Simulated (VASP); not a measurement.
# ZnO (P6_3mc) in VASP: notebook

ZnO is run at these levels: LDA; tasks: single point.

Everything below comes from runs of VASP 6.6.1. Logs are shortened: lines on timing, memory, paths and dates and some standing lists are left out, and cuts for length are marked.

## Step 1: The cell of the first run

The structure is hexagonal, space group P6_3mc (No. 186). Conventional cell: a = 3.219 Å, b = 3.219 Å, c = 5.098 Å, α = 90.00°, β = 90.00°, γ = 120.00°. Zn (site symmetry 3m) has 4 O at 1.95 to 1.96 Å within 2.6 Å. O (site symmetry 3m) has 4 Zn at 1.95 to 1.96 Å within 2.6 Å.

## Step 2: Single point, LDA (in-plane strain +0.01, then relaxed in part)

Contents of INCAR:

```
  PREC = Accurate
  ENCUT = 520
  EDIFF = 1E-6
  ISMEAR = 0
  SIGMA = 0.01
  LREAL = F
  LASPH = T
  NELM = 100
  ALGO = Normal
  ISIF = 2
  LWAVE = F
  LCHARG = F
  GGA = CA
  NBANDS = 26
```

Contents of KPOINTS:

```
regular mesh
0
Gamma
  8 8 4
```

Contents of POSCAR:

```
ZnO
1.0
    3.2190173103      0.0000000000      0.0000000000
   -1.6095086551      2.7877507659      0.0000000000
    0.0000000000      0.0000000000      5.0978049033
Zn O
2 2
Direct
    0.3333333333      0.6666666667      0.4975428525
    0.6666666667      0.3333333333     -0.0024571475
    0.6666666667      0.3333333333      0.3814671475
    0.3333333333      0.6666666667      0.8814671475
```

Potentials or basis: VASP PAW LDA potentials, release 64 (Zn, O).

Started as:

```bash
> cat potpaw_LDA.64/Zn/POTCAR potpaw_LDA.64/O/POTCAR > POTCAR
> mpirun -np 1 vasp_std > vasp.out
```

OUTCAR:

```text
PREC = Accurate
   ENCUT = 520
   EDIFF = 1E-6
   ISMEAR = 0
   LREAL = F
   LASPH = T
   NELM = 100
   ISIF = 2
   GGA = CA

 ion  position               nearest neighbor table
   1  0.333  0.667  0.498-   3 1.95   3 1.95   3 1.95   4 1.96
   2  0.667  0.333  0.998-   4 1.95   4 1.95   4 1.95   3 1.96
   3  0.667  0.333  0.381-   1 1.95   1 1.95   1 1.95   2 1.96
   4  0.333  0.667  0.881-   2 1.95   2 1.95   2 1.95   1 1.96

  LATTYP: Found a hexagonal cell.
 ALAT       =     3.2190173103
 C/A-ratio  =     1.5836525287

  Lattice vectors:

 A1 = (   3.2190173103,   0.0000000000,   0.0000000000)
 A2 = (  -1.6095086551,   2.7877507659,   0.0000000000)
 A3 = (   0.0000000000,   0.0000000000,   5.0978049033)

Analysis of symmetry for initial positions (statically):
=====================================================================
 Subroutine PRICEL returns:
 Original cell was already a primitive cell.

 Routine SETGRP: Setting up the symmetry group for a
 hexagonal supercell.

 Subroutine GETGRP returns: Found 12 space group operations
 (whereof  6 operations were pure point group operations)
 out of a pool of 24 trial point group operations.

The static configuration has the point symmetry C_3v.
 The point group associated with its full space group is C_6v.

Analysis of symmetry for dynamics (positions and initial velocities):
=====================================================================
 Subroutine PRICEL returns:
 Original cell was already a primitive cell.

 Routine SETGRP: Setting up the symmetry group for a
 hexagonal supercell.

 Subroutine GETGRP returns: Found 12 space group operations
 (whereof  6 operations were pure point group operations)
 out of a pool of 24 trial point group operations.

The dynamic configuration has the point symmetry C_3v.
 The point group associated with its full space group is C_6v.

 Subroutine INISYM returns: Found 12 space group operations
 (whereof  6 operations are pure point group operations),
 and found     1 'primitive' translations

----------------------------------------------------------------------------------------

                                     Primitive cell

  volume of cell :      45.7468

  direct lattice vectors                    reciprocal lattice vectors
     3.219017310  0.000000000  0.000000000     0.310653813  0.179356062  0.000000000
    -1.609508655  2.787750766  0.000000000     0.000000000  0.358712125  0.000000000
     0.000000000  0.000000000  5.097804903     0.000000000  0.000000000  0.196162862

  length of vectors
     3.219017310  3.219017310  5.097804903     0.358712125  0.358712125  0.196162862

  position of ions in fractional coordinates (direct lattice)
     0.333333333  0.666666667  0.497542852
     0.666666667  0.333333333  0.997542852
     0.666666667  0.333333333  0.381467147
     0.333333333  0.666666667  0.881467147

  ion indices of the primitive-cell ions
   primitive index   ion index
                 1           1
                 2           2
                 3           3
                 4           4

----------------------------------------------------------------------------------------

 KPOINTS: regular mesh

Automatic generation of k-mesh.
 Grid dimensions read from file:
 generate k-points for:    8    8    4

 Generating k-lattice:

  Cartesian coordinates                     Fractional coordinates (reciprocal lattice)
     0.038831727  0.022419508  0.000000000     0.125000000 -0.000000000  0.000000000
     0.000000000  0.044839016  0.000000000     0.000000000  0.125000000  0.000000000
     0.000000000  0.000000000  0.049040716     0.000000000  0.000000000  0.250000000

  Length of vectors
     0.044839016  0.044839016  0.049040716

  Shift w.r.t. Gamma in fractional coordinates (k-lattice)
     0.000000000  0.000000000  0.000000000

 Subroutine IBZKPT returns following result:
 ===========================================

 Found     30 irreducible k-points:

 Following reciprocal coordinates:
            Coordinates               Weight
[... 52 lines left out ...]
      6      -4.4126      2.00000
[... 18 lines left out ...]
     25      14.5778      0.00000
     26      15.5035      0.00000

 k-point     4 :       0.3750   -0.0000    0.0000
  band No.  band energies     occupation
      1     -16.2465      2.00000
      2     -15.8304      2.00000
      3      -5.0797      2.00000
      4      -4.7372      2.00000
      5      -4.4639      2.00000
      6      -4.2175      2.00000
[... 18 lines left out ...]
     25      14.6685      0.00000
     26      15.4127      0.00000

 k-point     5 :       0.5000    0.0000    0.0000
  band No.  band energies     occupation
      1     -16.0958      2.00000
      2     -15.8315      2.00000
      3      -4.9939      2.00000
      4      -4.8408      2.00000
      5      -4.4358      2.00000
      6      -4.0967      2.00000
[... 18 lines left out ...]
     25      14.5375      0.00000
     26      15.5357      0.00000

 k-point     6 :       0.1250    0.1250    0.0000
  band No.  band energies     occupation
      1     -16.6117      2.00000
      2     -15.9159      2.00000
      3      -4.9364      2.00000
      4      -4.6998      2.00000
      5      -4.5417      2.00000
      6      -4.5027      2.00000
[... 427 lines left out ...]
 k-point    21 :       0.0000    0.0000    0.5000
  band No.  band energies     occupation
      1     -16.4632      2.00000
      2     -16.4632      2.00000
      3      -4.9469      2.00000
      4      -4.9469      2.00000
      5      -4.6676      2.00000
      6      -4.6676      2.00000
[... 18 lines left out ...]
     25      14.2702      0.00000
     26      14.2702      0.00000

 k-point    22 :       0.1250    0.0000    0.5000
  band No.  band energies     occupation
      1     -16.3917      2.00000
      2     -16.3917      2.00000
      3      -5.0197      2.00000
      4      -5.0197      2.00000
      5      -4.6039      2.00000
      6      -4.6039      2.00000
[... 18 lines left out ...]
     25      14.4361      0.00000
     26      14.4361      0.00000

 k-point    23 :       0.2500    0.0000    0.5000
  band No.  band energies     occupation
      1     -16.2140      2.00000
      2     -16.2140      2.00000
      3      -5.1465      2.00000
      4      -5.1465      2.00000
      5      -4.4550      2.00000
      6      -4.4550      2.00000
[... 18 lines left out ...]
     25      14.7514      0.00000
     26      14.7514      0.00000

 k-point    24 :       0.3750   -0.0000    0.5000
  band No.  band energies     occupation
      1     -16.0292      2.00000
      2     -16.0292      2.00000
      3      -5.2184      2.00000
      4      -5.2184      2.00000
      5      -4.2708      2.00000
      6      -4.2708      2.00000
[... 18 lines left out ...]
     25      14.9465      0.00000
     26      14.9465      0.00000

 [... further k-points ...]

------------------------ aborting loop because EDIFF is reached ----------------------------------------

  FORCE on cell =-STRESS in cart. coord.  units (eV):
  Direction    XX          YY          ZZ          XY          YZ          ZX
  --------------------------------------------------------------------------------------
  -------------------------------------------------------------------------------------
  Total       -0.3441729     -0.3441729      0.3051343     -0.0000000      0.0000000      0.0000000
  in kB      -12.0538783    -12.0538783     10.6866379     -0.0000000      0.0000000      0.0000000
  external PRESSURE =      -4.4737063 kB  Pullay stress =       0.0000000 kB

 VOLUME and BASIS-vectors are now :
 -----------------------------------------------------------------------------
  energy-cutoff  :      520.00
  volume of cell :       45.75
      direct lattice vectors                 reciprocal lattice vectors
     3.219017310  0.000000000  0.000000000     0.310653813  0.179356062  0.000000000
    -1.609508655  2.787750766  0.000000000     0.000000000  0.358712125  0.000000000
     0.000000000  0.000000000  5.097804903     0.000000000  0.000000000  0.196162862

 POSITION                                       TOTAL-FORCE (eV/Angst)
 -----------------------------------------------------------------------------------
     -0.00000      1.85850      2.53638         0.000000      0.000000     -0.002728
      1.60951      0.92925      5.08528        -0.000000      0.000000     -0.002728
      1.60951      0.92925      1.94465        -0.000000     -0.000000      0.002728
     -0.00000      1.85850      4.49355         0.000000      0.000000      0.002728
 -----------------------------------------------------------------------------------
    total drift:                                0.000000      0.000001      0.000507

  FREE ENERGIE OF THE ION-ELECTRON SYSTEM (eV)
  ---------------------------------------------------
  free  energy   TOTEN  =       -21.1536694247 eV

  energy  without entropy=      -21.1536694247  energy(sigma->0) =      -21.15366942
```

It took 35 s on 1 thread of Intel Xeon 8259CL, shared host; peak memory 0.15 GiB.

Results:

```yaml
Free_energy: -21.1537 eV
Pressure: -0.4 GPa
Band_gap_on_the_k_mesh: 0.82 eV
```

Forces on the atoms (eV/Å):
```
Zn   0.000  0.000 -0.003
Zn   0.000  0.000 -0.003
O    0.000  0.000  0.003
O    0.000  0.000  0.003
```

Levels at points of the mesh, in eV from the valence-band top:
| k point | band 15 | band 16 | band 17 | band 18 | band 19 | band 20 | band 21 | band 22 |
| --- | --- | --- | --- | --- | --- | --- | --- | --- |
| (0.00, 0.00, 0.00) | -0.85 | -0.10 | 0.00 | 0.00 | 0.82 | 5.17 | 8.35 | 12.73 |
| (0.50, 0.00, 0.00) | -2.97 | -2.46 | -1.33 | -0.93 | 5.85 | 6.74 | 7.61 | 8.54 |
| (0.00, 0.00, 0.50) | -0.42 | -0.42 | -0.42 | -0.42 | 3.51 | 3.51 | 10.14 | 10.14 |
| (0.50, 0.00, 0.50) | -1.64 | -1.64 | -1.38 | -1.38 | 5.67 | 5.67 | 8.52 | 8.52 |

Caveat: the cell differs from its parent crystal (in-plane strain +0.01, then relaxed in part).

## Step 3: Single point, LDA (in-plane strain +0.01)

Contents of INCAR:

```
SYSTEM = ZnO
ALGO = Normal
EDIFF = 1E-7
ENCUT = 520
ISIF = 2
ISMEAR = 0
LASPH = .TRUE.
LCHARG = .FALSE.
LREAL = .FALSE.
LWAVE = .FALSE.
NBANDS = 26
NELM = 80
PREC = Accurate
SIGMA = 0.01
```

Contents of KPOINTS:

```
k-points
0
G
  8 8 4
  0 0 0
```

Contents of POSCAR:

```
ZnO
1.0
    3.2190173103      0.0000000000      0.0000000000
   -1.6095086551      2.7877507659      0.0000000000
    0.0000000000      0.0000000000      5.1214907382
Zn O
2 2
Direct
    0.3333333333      0.6666666667      0.5002826654
    0.6666666667      0.3333333333      0.0002826654
    0.6666666667      0.3333333333      0.3787273346
    0.3333333333      0.6666666667      0.8787273346
```

Potentials or basis: VASP PAW LDA potentials, release 64 (Zn, O).

Started as:

```bash
> cat potpaw_LDA.64/Zn/POTCAR potpaw_LDA.64/O/POTCAR > POTCAR
> mpirun -np 1 vasp_std > vasp.out
```

It took 44 s on 1 thread of Intel Xeon 8259CL, shared host; peak memory 0.16 GiB.

Results (log left out):

```yaml
Free_energy: -21.1513 eV
Pressure: -0.9 GPa
Largest_force: 0.165 eV/Å
Band_gap_on_the_k_mesh: 0.81 eV
```

Forces on the atoms (eV/Å):
```
Zn   0.000  0.000 -0.165
Zn   0.000  0.000 -0.165
O    0.000  0.000  0.165
O    0.000  0.000  0.165
```

Stress tensor (GPa, compression positive):
```
-2.29  0.00  0.00
 0.00 -2.29  0.00
 0.00  0.00  1.82
```

Levels at points of the mesh, in eV from the valence-band top:
```csv
k point,band 14,band 15,band 16,band 17,band 18,band 19,band 20,band 21,band 22,band 23
"(0.00, 0.00, 0.00)",-0.89,-0.89,-0.06,0.00,0.00,0.81,5.20,8.32,12.76,12.76
"(0.50, 0.00, 0.00)",-3.67,-2.97,-2.45,-1.35,-0.86,5.83,6.74,7.55,8.54,10.76
"(0.00, 0.00, 0.50)",-2.26,-0.44,-0.44,-0.44,-0.44,3.49,3.49,10.14,10.14,13.06
"(0.50, 0.00, 0.50)",-3.87,-1.60,-1.60,-1.41,-1.41,5.65,5.65,8.49,8.49,11.32
```

Caveat: the cell differs from its parent crystal (in-plane strain +0.01).

## Step 4: Single point, LDA (film at in-plane strain +0.01)

Contents of INCAR:

```
SYSTEM = ZnO
PREC = Accurate ; ENCUT = 520
EDIFF = 1E-6 ; ISMEAR = 0
SIGMA = 0.01 ; LREAL = .FALSE.
LASPH = .TRUE. ; NELM = 80
ALGO = Normal ; ISIF = 2
LWAVE = .FALSE. ; LCHARG = .FALSE.
NBANDS = 26
```

Contents of KPOINTS:

```
Automatic mesh
0
G
  8 8 4
  0 0 0
```

Contents of POSCAR:

```
ZnO
1.0
    3.2190173103      0.0000000000      0.0000000000
   -1.6095086551      2.7877507659      0.0000000000
    0.0000000000      0.0000000000      5.0978049033
Zn O
2 2
Direct
    0.3333333333      0.6666666667      0.4975428525
    0.6666666667      0.3333333333     -0.0024571475
    0.6666666667      0.3333333333      0.3814671475
    0.3333333333      0.6666666667      0.8814671475
```

Started as:

```bash
> cat potpaw_LDA.64/Zn/POTCAR potpaw_LDA.64/O/POTCAR > POTCAR
> mpirun -np 1 vasp_std > vasp.out
```

Run time: 41 s. Hardware: 1 thread of Intel Xeon 8259CL, shared host; peak memory 0.16 GiB.

The run converged. Its results:

- Free energy: -21.1537 eV
- Pressure: -0.4 GPa
- Band gap on the k mesh: 0.82 eV

Forces in eV/Å, atoms in the order of the input:
```
Zn   0.000  0.000 -0.003
Zn   0.000  0.000 -0.003
O    0.000  0.000  0.003
O    0.000  0.000  0.003
```

Stress tensor (GPa, compression positive):
```
-1.21  0.00  0.00
 0.00 -1.21  0.00
 0.00  0.00  1.07
```

Levels at points of the mesh, in eV from the valence-band top:
```csv
k point,band 15,band 16,band 17,band 18,band 19,band 20,band 21,band 22
"(0.00, 0.00, 0.00)",-0.85,-0.10,0.00,0.00,0.82,5.17,8.35,12.73
"(0.50, 0.00, 0.00)",-2.97,-2.46,-1.33,-0.93,5.85,6.74,7.61,8.54
"(0.00, 0.00, 0.50)",-0.42,-0.42,-0.42,-0.42,3.51,3.51,10.14,10.14
"(0.50, 0.00, 0.50)",-1.64,-1.64,-1.38,-1.38,5.67,5.67,8.52,8.52
```

Caveat: the cell differs from its parent crystal (film at in-plane strain +0.01).

## Step 5: Single point, LDA (in-plane strain +0.02, then relaxed in part)

Contents of INCAR:

```
SYSTEM = ZnO
  PREC = Accurate
  ENCUT = 520
  EDIFF = 1E-6
  ISMEAR = 0
  SIGMA = 0.01
  LREAL = .FALSE.
  LASPH = .TRUE.
  NELM = 80
  ALGO = Normal
  ISIF = 2
  LWAVE = .FALSE.
  LCHARG = .FALSE.
  GGA = CA
  NBANDS = 26
```

KPOINTS is that of step 4.

Contents of POSCAR:

```
ZnO
1.0
    3.2508887688      0.0000000000      0.0000000000
   -1.6254443844      2.8153522586      0.0000000000
    0.0000000000      0.0000000000      5.0416632885
Zn O
2 2
Direct
    0.3333333333      0.6666666667      0.4947354781
    0.6666666667      0.3333333333     -0.0052645219
    0.6666666667      0.3333333333      0.3842745219
    0.3333333333      0.6666666667      0.8842745219
```

Started as:

```bash
> cat potpaw_LDA.64/Zn/POTCAR potpaw_LDA.64/O/POTCAR > POTCAR
> mpirun -np 1 vasp_std > vasp.out
```

Wall time 42 s (1 thread of Intel Xeon 8259CL, shared host); peak memory 0.16 GiB.

The run converged. Its results:

```yaml
Free_energy: -21.1383 eV
Pressure: -1.8 GPa
Largest_force: 0.007 eV/Å
Band_gap_on_the_k_mesh: 0.83 eV
```

Forces on the atoms (eV/Å):
```
Zn   0.000  0.000 -0.007
Zn   0.000  0.000 -0.007
O    0.000  0.000  0.007
O    0.000  0.000  0.007
```

Stress tensor (GPa, compression positive):
```
-3.29  0.00  0.00
 0.00 -3.29  0.00
 0.00  0.00  1.21
```

Levels at points of the mesh, in eV from the valence-band top:
```csv
k point,band 15,band 16,band 17,band 18,band 19,band 20,band 21,band 22
"(0.00, 0.00, 0.00)",-0.85,-0.10,0.00,0.00,0.83,5.06,8.51,12.51
"(0.50, 0.00, 0.00)",-2.90,-2.47,-1.27,-0.95,5.80,6.70,7.78,8.38
"(0.00, 0.00, 0.50)",-0.42,-0.42,-0.42,-0.42,3.53,3.53,10.24,10.24
"(0.50, 0.00, 0.50)",-1.66,-1.66,-1.26,-1.26,5.70,5.70,8.47,8.47
```

Caveat: the cell differs from its parent crystal (in-plane strain +0.02, then relaxed in part).

## Step 6: Single point, LDA (in-plane strain +0.02)

Contents of INCAR:

```
SYSTEM = ZnO
PREC = Accurate ; ENCUT = 520
EDIFF = 1E-6 ; ISMEAR = 0
SIGMA = 0.01 ; LREAL = .False.
LASPH = .True. ; NELM = 80
ALGO = Normal ; ISIF = 2
LWAVE = .False. ; LCHARG = .True.
GGA = CA ; LELF = .True.
LVHAR = .True. ; NBANDS = 26
```

Contents of KPOINTS:

```
Automatic mesh
0
Gamma
  8 8 4
  0 0 0
```

Contents of POSCAR:

```
ZnO
1.0
    3.2508887688      0.0000000000      0.0000000000
   -1.6254443844      2.8153522586      0.0000000000
    0.0000000000      0.0000000000      5.0905763071
Zn O
2 2
Direct
    0.3333333333      0.6666666667      0.5002826654
    0.6666666667      0.3333333333      0.0002826654
    0.6666666667      0.3333333333      0.3787273346
    0.3333333333      0.6666666667      0.8787273346
```

Potentials or basis: VASP PAW LDA potentials, release 64 (Zn, O).

Started as:

```bash
> cat potpaw_LDA.64/Zn/POTCAR potpaw_LDA.64/O/POTCAR > POTCAR
> mpirun -np 1 vasp_std > vasp.out
```

Wall time 38 s (1 thread of Intel Xeon 8259CL, shared host); peak memory 0.16 GiB.

The run converged. Its results:

```
Free energy            : -21.1261 eV
Pressure               : -2.8 GPa
Largest force          : 0.323 eV/Å
Band gap on the k mesh : 0.81 eV
```

Forces in eV/Å, atoms in the order of the input:
```
Zn   0.000  0.000 -0.323
Zn   0.000  0.000 -0.323
O    0.000  0.000  0.323
O    0.000  0.000  0.323
```

Stress tensor (GPa, compression positive):
```
-5.50  0.00  0.00
 0.00 -5.50  0.00
 0.00  0.00  2.45
```

Levels at points of the mesh, in eV from the valence-band top:
| k point | band 15 | band 16 | band 17 | band 18 | band 19 | band 20 | band 21 | band 22 |
| --- | --- | --- | --- | --- | --- | --- | --- | --- |
| (0.00, 0.00, 0.00) | -0.91 | -0.02 | 0.00 | 0.00 | 0.81 | 5.11 | 8.44 | 12.57 |
| (0.50, 0.00, 0.00) | -2.92 | -2.44 | -1.30 | -0.82 | 5.76 | 6.70 | 7.65 | 8.37 |
| (0.00, 0.00, 0.50) | -0.45 | -0.45 | -0.45 | -0.45 | 3.49 | 3.49 | 10.23 | 10.23 |
| (0.50, 0.00, 0.50) | -1.57 | -1.57 | -1.32 | -1.32 | 5.66 | 5.66 | 8.40 | 8.40 |

Caveat: the cell differs from its parent crystal (in-plane strain +0.02); the stress differs along the axes, from -5 to 2 GPa.

## Step 7: Overview

```tsv
cell	gap on the mesh (eV)	pressure (GPa)	largest force (eV/Å)
a = 3.219, b = 3.219, c = 5.098 Å, angles 90.0, 90.0, 120.0°, 4 atoms, atomic positions A	0.82	-0.4	-
a = 3.219, b = 3.219, c = 5.121 Å, angles 90.0, 90.0, 120.0°, 4 atoms, atomic positions B	0.81	-0.9	0.16
a = 3.251, b = 3.251, c = 5.042 Å, angles 90.0, 90.0, 120.0°, 4 atoms, atomic positions C	0.83	-1.8	0.01
a = 3.251, b = 3.251, c = 5.091 Å, angles 90.0, 90.0, 120.0°, 4 atoms, atomic positions B	0.81	-2.8	0.32
```

Alike in all rows: task single point; level LDA; potentials or basis VASP PAW LDA potentials, release 64 (Zn, O); no spin polarisation; k mesh 8 × 8 × 4; cutoff (eV) 520; smearing gaussian 0.01 eV.

Caveats: the stress differs along the axes, from -5 to 2 GPa (at least some runs).

Absolute energies hang on the potentials; compare differences alone.
